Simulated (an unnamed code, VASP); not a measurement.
**ZnCu3 in VASP and in the unnamed code**

The input INCAR:

```
PREC     = Accurate       # precision mode
ENCUT    = 520            # plane-wave cutoff, eV
EDIFF    = 1E-6           # SCF threshold, eV
ISMEAR   = -1             # smearing method
SIGMA    = 0.08           # smearing width, eV
LREAL    = False          # projectors in reciprocal space
LASPH    = True           # aspherical terms in the spheres
NELM     = 60             # most SCF steps
ALGO     = Normal         # electronic algorithm
ISIF     = 2              # what is computed and relaxed
LWAVE    = False          # write WAVECAR
LCHARG   = False          # write CHGCAR
LDIPOL   = True         
IDIPOL   = 3            
DIPOL    = 0.5 0.5 0.500
NBANDS   = 30             # bands
```

File KPOINTS:

```
regular mesh
0
Gamma
  15 15 1
```

Contents of POSCAR:

```
ZnCu3
1.0
    2.4874897871      0.0000000000      0.0000000000
    0.0000000000      2.4874897871      0.0000000000
    0.0000000000      0.0000000000     21.2768000000
Cu Zn
3 1
Direct
    0.2500000000      0.2500000000      0.3779490877
    0.2500000000      0.2500000000      0.5417020740
    0.7500000000      0.7500000000      0.6220509211
    0.7500000000      0.7500000000      0.4582979167
```

Input for the unnamed code:

```yaml
crystal:
  lattice:
    - [2.4874897871, 0.0, 0.0]
    - [0.0, 2.4874897871, 0.0]
    - [0.0, 0.0, 21.2768]
  atoms:
    - { symbol: Cu, position: [0.25, 0.25, 0.3779490877] }
    - { symbol: Zn, position: [0.75, 0.75, 0.4582979167] }
    - { symbol: Cu, position: [0.25, 0.25, 0.541702074] }
    - { symbol: Cu, position: [0.75, 0.75, 0.6220509211] }
kpoints:
  mp_grid: { grid: [15, 15, 1] }
scf:
  occupations: { method: fermi_dirac, width: 0.08 }
hamiltonian:
  xc: lda
  pseudopotentials: { kind: paw }
output:
  forces: true
  stress: true
  eigenvalues: true
efield:
  axis: 3
  amplitude: 0
  dipole_correction: true
```

Alike in both runs: task single point; functional LDA; k mesh 15 × 15 × 1; occupations fermi-dirac, width 0.08 eV; no spin polarisation.

```csv
,VASP,unnamed code
version,VASP 6.6.1,unnamed code
potentials or method,"VASP PAW LDA potentials, release 64 (Cu, Zn)","PAW with the unnamed code's default frozen-core files, scalar-relativistic"
plane-wave cutoff (eV),520,420
valence electrons in the cell,45,69
```

```tsv
	VASP	unnamed code	unnamed code less VASP
rms of the force components (eV/Å)	0.163	0.144	-0.0195
```

LDA's correlation is that of Perdew and Zunger in VASP and of Perdew and Wang (1992) in the unnamed code. VASP's potentials hold 45 valence electrons a cell and the unnamed code's 69, so a difference there can come from the potentials and not from the codes.

Run times:

- unnamed code: 10 s of wall time on 1 thread of an Intel Xeon 6975P-C (Granite Rapids), started by `dft run input.yaml --threads 1 --pin off --max-ram 3584MiB --backend cpu --events-out ev --progress --plain --runs-dir out`.

Each run was timed once on a shared host, so it is rough. A time includes anything else that the run computed. The unnamed code was a development build.
